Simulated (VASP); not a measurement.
Wanted: the native input for a VASP 6.6.1 run.

```
Task                   : relaxation of cell and atoms
Functional             : PBE
Potentials or basis    : VASP PAW PBE potentials, release 64 (Si, O)
Cutoff                 : 600 eV
k mesh                 : 6 × 6 × 4
Occupations            : gaussian, width 0.02 eV
Spin                   : no spin polarisation
Dipole correction      : no
Further INCAR settings : ALGO = Normal; EDIFF = 1e-07; IBRION = 2; EDIFFG = -0.01; NSW = 100; ISIF = 3
```

The structure of SiO2 lies in POSCAR:

```
SiO2
1.0
    3.9590012462     -3.8283457865      0.0000000000
    3.9590012462      3.8283457865      0.0000000000
   -3.8788401923      0.0000000000      5.6170347553
Si O
4 8
Direct
    0.7529252602      0.6469150138      0.7441068475
    0.3530849862      0.2470747398      0.2558931525
    0.8591692997      0.9660898680      0.2519490004
    0.0339101320      0.1408307003      0.7480509996
    0.4730110245      0.5269889755      0.5000000000
    0.7399406958      0.6995200099      0.9945901897
    0.8397150708      0.9380577645      0.7622784561
    0.9481244686      0.4168044431      0.7186431136
    0.0619422355      0.1602849292      0.2377215439
    0.5831955569      0.0518755314      0.2813568864
    0.3004799901      0.2600593042      0.0054098103
    0.0572604593      0.9427395407      0.5000000000
```

One way to write it, as run:

INCAR

```
PREC = Accurate
ENCUT = 600
EDIFF = 1E-7
ISMEAR = 0
SIGMA = 0.02
LREAL = F
LASPH = T
NELM = 60
ALGO = Normal
ISIF = 3
LWAVE = F
LCHARG = F
GGA = PE
IBRION = 2
NSW = 100
EDIFFG = -0.01
LUSENCCL = F
```

KPOINTS

```
regular mesh
0
Gamma
  6 6 4
```

Potentials or basis: VASP PAW PBE potentials, release 64 (Si, O).

The run is started by

```console
$ cat potpaw_PBE.64/Si/POTCAR potpaw_PBE.64/O/POTCAR > POTCAR
$ mpirun -np 1 vasp_std > vasp.out
```

It gave:

```json
{"Relaxed volume": "13.97 Å³/atom", "Relaxed cell": "a = 5.468 Å, b = 5.468 Å, c = 6.802 Å, α = 114.02°, β = 114.02°, γ = 87.81°", "Space group after relaxing (to 0.1 Å)": "C2 (No. 5)", "Energy gained by relaxing": "0.4 meV/atom", "Ionic steps": "34", "Pressure after relaxing": "0.0 GPa", "Largest force after relaxing": "0.005 eV/Å", "Band gap on the k mesh": "5.01 eV"}
```

Run time: 63 min on 1 × NVIDIA H100 80GB with 1 thread of AMD EPYC 7R13 Processor (Zen 3), on a shared host, peak memory 1.6 GiB.
